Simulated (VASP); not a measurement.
Runs of VASP 6.6.1 on W. The structure is that of space group Im-3m (No. 229), or close to it. The cells are those of the table. 

```csv
cell,k mesh,smearing,gap on the mesh (eV),pressure (GPa)
"a = 2.716 Å, angles 109.5°, 1 atom",18 × 18 × 18,gaussian 0.1 eV,none,(a)
"a = 2.743 Å, angles 109.5°, 1 atom",18 × 18 × 18,gaussian 0.1 eV,none,-7.6
"a = 2.716 Å, angles 109.5°, 1 atom",18 × 18 × 18,fermi-dirac 0.15 eV,none,2.0
"a = 2.717 Å, angles 109.5°, 1 atom",8 × 8 × 8,gaussian 0.1 eV,none,2.0
"a = 2.795 Å, angles 109.5°, 1 atom",18 × 18 × 18,gaussian 0.1 eV,none,-22.9
```

Alike in all rows: task single point; level LDA; potentials or basis VASP PAW LDA potentials, release 64 (W_sv); no spin polarisation; cutoff (eV) 500.

Task: Fill in the values left out.

Result: (a) 1.9.

Caveats: spin-orbit coupling is left out, which moves the levels of the heavy elements; the cell stands under tension (at least some runs).

A k mesh can miss the band edges, and the runs leave out spin-orbit coupling on W.

A gap of «none» marks levels without a gap at the run's occupations.

Timing: 5 timed runs behind this (LDA single point) took 8.3 to 28 s of wall time each (median 23 s), on one MPI rank of Intel Xeon (Emerald Rapids) or Intel Xeon 8481C. Launch command: `mpirun -np 1 vasp_std > vasp.out`. The hosts were shared with other jobs, which can slow a run.
